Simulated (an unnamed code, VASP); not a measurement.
**BiTe: VASP beside the unnamed code**

```
Bi Te
1.0
     0.00000    3.59696    3.59696
     3.59696    0.00000    3.59696
     3.59696    3.59696    0.00000
Bi Te
1 1
Direct
  0.00000 0.00000 0.00000
  0.25000 0.25000 0.25000
```

Alike in both runs: task single point; functional r2SCAN; k mesh 8 × 8 × 8; occupations gaussian, width 0.05 eV; no spin polarisation.

|  | VASP | unnamed code |
| --- | --- | --- |
| version | VASP 6.6.1 | unnamed code |
| potentials or method | VASP PAW PBE potentials, release 64 (Bi_d, Te) | scalar-relativistic, plane waves, PAW |
| plane-wave cutoff (eV) | 520 | 500 |
| valence electrons in the cell | 21 | 31 |

```csv
,VASP,unnamed code,unnamed code less VASP
pressure (GPa),0.0,0.0,+0.02
```

VASP's potentials were made for PBE, not for r2SCAN. VASP's potentials hold 21 valence electrons a cell and the unnamed code's 31, so a difference there can come from the potentials and not from the codes.

Spin-orbit coupling is off throughout.

Cost of the runs:

- unnamed code: 6.8 s of wall time on 2 threads of an Arm Neoverse V1, started by `dft run input.yaml --threads 2 --pin off --max-ram 2662MiB --backend cpu --events-out ev --progress --plain --runs-dir out`.

Each run was timed once on a host shared with other jobs, which can slow it. A run may also have computed things that aren't shown. The unnamed code was a development build.
